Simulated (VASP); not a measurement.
A run of VASP 6.6.1 is set up as follows.

The input INCAR:

```
SYSTEM = B24N23
PREC = Accurate ; ENCUT = 520
EDIFF = 1E-6 ; ISMEAR = 0
SIGMA = 0.05 ; LREAL = Auto
LASPH = .TRUE. ; NELM = 150
ALGO = Normal ; ISIF = 2
LWAVE = .FALSE. ; LCHARG = .FALSE.
ISPIN = 2 ; MAGMOM = 0 0 0 0 0 0 0 0 0 0 0 0 0.04 0.01 0.03 0 0 0.01 0 0 0 0.01 0 0.03 0 0 0 0 0 0 0 0 0 0 0 0 0 0 0 0 0 0 0 0 0 0 0
LORBIT = 11 ; GGA = PE
NBANDS = 126 ; LUSENCCL = .FALSE.
```

KPOINTS

```
Automatic mesh
0
G
  2 2 2
  0 0 0
```

Contents of POSCAR:

```
B24N23
1.0
    3.7473600000     -2.1635390000     -6.6357000000
    3.7473600000     -2.1635390000      6.6357000000
   -7.4947200000     -4.3270790000      0.0000000000
B N
24 23
Direct
    0.7079427615      0.9582568789      0.8331790128
    0.2085213868      0.4575974773      0.8331905390
    0.3749884708      0.6245921307      0.6665821433
    0.8749247152      0.1246065038      0.6665678780
    0.0411663995      0.2916108285      0.4999255913
    0.5415764679      0.7911925969      0.4999147961
    0.7078571555      0.9581755576      0.3331835958
    0.2076860492      0.4583245998      0.3331949055
    0.3740808004      0.6252066923      0.1664513114
    0.8746180877      0.1246554472      0.1664356291
    0.0411615198      0.2915869151     -0.0002062652
    0.5413959215      0.7913411329     -0.0002302469
    0.6118316279      0.3602416323      0.8331900123
    0.1245988244      0.8741750589      0.8332800117
    0.3078634732      0.0562552247      0.6811805564
    0.7889979310      0.5390097462      0.6673368493
    0.9635338695      0.7128605118      0.5033691362
    0.4584076420      0.2097880461      0.4986602819
    0.6244337105      0.3757506693      0.3292651326
    0.1289181168      0.8794162928      0.3373699707
    0.2924342503      0.0437109111      0.1632218182
    0.7937456421      0.5437010586      0.1679322107
    0.9551908325      0.7046302239     -0.0007708159
    0.4570965590      0.2111067760     -0.0143446166
    0.9572819447      0.7065878406      0.8332933790
    0.1344560484      0.8826640496      0.6720085202
    0.6200003658      0.3707256576      0.6689626752
    0.7923645810      0.5425136328      0.4999719462
    0.2972496385      0.0483029049      0.5076739053
    0.4581161021      0.2100085831      0.3311745705
    0.9612887676      0.7110743801      0.3353919894
    0.1254657292      0.8759851475      0.1666185723
    0.6226040846      0.3741935613      0.1589714061
    0.7853374356      0.5337951035     -0.0024497840
    0.2940025731      0.0455239095     -0.0054022787
    0.8754490589      0.1241456845      0.8331941977
    0.3746190548      0.6249113178      0.8331806855
    0.5421354809      0.7905232500      0.6664599791
    0.0409209669      0.2916898324      0.6664505867
    0.2078733727      0.4582018329      0.4998450086
    0.7081345351      0.9578995454      0.4998373522
    0.8745107033      0.1248965866      0.3331870581
    0.3743429909      0.6250534480      0.3331890331
    0.5410437163      0.7917023766      0.1665175496
    0.0410813719      0.2916355097      0.1665325003
    0.2071648597      0.4588944030     -0.0000795487
    0.7085415169      0.9575214346     -0.0001131783
```

Potentials or basis: VASP PAW PBE potentials, release 64 (B, N).

Launch:

```console
$ cat potpaw_PBE.64/B/POTCAR potpaw_PBE.64/N/POTCAR > POTCAR
$ mpirun -np 1 vasp_std > vasp.out
```

**Question.** Estimate the net moment.

**Answer.** 0.75 μB per cell.

**Question.** What does it give for the pressure?

**Answer.** 0.8 GPa.

Forces in eV/Å, atoms in the order of the input:
```
B   -0.003  0.006  0.003
B    0.001  0.000  0.006
B   -0.003 -0.003  0.000
B   -0.003 -0.006  0.004
B   -0.002  0.001  0.000
B   -0.006  0.000  0.003
B    0.000  0.003 -0.002
B    0.003  0.003 -0.004
B    0.001 -0.001 -0.006
B   -0.004  0.001  0.001
B   -0.001 -0.001 -0.002
B   -0.001 -0.002  0.001
B    0.003 -0.010 -0.004
B    0.001  0.003  0.002
B    0.004  0.017  0.001
B    0.001 -0.007  0.003
B    0.007 -0.005  0.002
B    0.018  0.008 -0.001
B    0.001  0.005 -0.009
B   -0.010 -0.001 -0.002
B    0.001 -0.002  0.005
B    0.005 -0.007 -0.006
B   -0.001  0.006 -0.004
B    0.000 -0.004 -0.004
N    0.002 -0.001  0.004
N   -0.006 -0.009  0.004
N   -0.007  0.006 -0.001
N   -0.002 -0.001  0.001
N   -0.004 -0.008 -0.005
N   -0.009 -0.003 -0.006
N   -0.002  0.005  0.001
N   -0.001  0.003 -0.003
N    0.005  0.007  0.007
N   -0.004 -0.001  0.006
N    0.002  0.002 -0.001
N    0.003  0.004  0.002
N    0.001  0.001  0.007
N    0.001  0.002 -0.004
N    0.000 -0.002  0.003
N   -0.002  0.001 -0.001
N    0.005 -0.001  0.004
N    0.001  0.002 -0.001
N    0.002 -0.001 -0.002
N   -0.002 -0.002 -0.002
N    0.002 -0.002  0.000
N    0.002 -0.003  0.002
N    0.000 -0.003 -0.003
```

Caveat: the k points lie up to 0.48 Å⁻¹ apart.

The PBE single point behind this (47 atoms in its input) took 3.8 min on one NVIDIA H100 GPU, with one MPI rank of Intel Xeon 8481C. The host was shared, so the time is rough.
